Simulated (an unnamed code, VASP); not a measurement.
Two plane-wave programs on AlH3

```
Al H
1.0
    -3.42764    3.42764    1.69056
     3.42764   -3.42764    1.69056
     3.42764    3.42764   -1.69056
Al H
2 6
Cartesian
  0.0000 0.0000 0.0000
  0.0000 3.4276 0.8453
  0.0000 0.0000 1.6906
  1.7138 3.4276 1.2679
  -1.7138 3.4276 1.2679
  0.0000 5.1415 0.4226
  0.0000 1.7138 0.4226
  3.4276 0.0000 0.8453
```

Alike in both runs: functional PBE; k mesh 6 × 6 × 6; occupations gaussian, width 0.1 eV; no spin polarisation.

The unnamed code relaxed the structure, and its values are those at the end. VASP's run is a single point on that final structure, the one shown.

|  | VASP | unnamed code |
| --- | --- | --- |
| version | VASP 6.6.1 | unnamed code |
| potentials or method | VASP PAW PBE potentials, release 64 (Al, H), cutoff 520 eV | scalar-relativistic, plane waves, PAW |
| valence electrons in the cell | 12 | 12 |

The unnamed code gave:

| Property | Result |
| --- | --- |
| gap on the k mesh at the Fermi level (eV) | 1.40 |
| least direct gap on the mesh (eV) | 2.47 |
| pressure (GPa) | 0.0 |

Q: What did VASP give for the same quantities?

A: gap on the k mesh at the Fermi level (eV): 1.39; least direct gap on the mesh (eV): 2.46; pressure (GPa): -0.1.

Cost of the runs:

- unnamed code: 10 s of wall time on 1 thread of an Arm Neoverse V2, started by `dft run input.yaml --threads 1 --pin off --max-ram 2048MiB --backend cpu --events-out ev --progress --plain --runs-dir out`.

Each time is that of a single run on a host shared with other jobs, which can slow it. The unnamed code's time covers its whole relaxation, of 6 steps. The unnamed code was a development build.
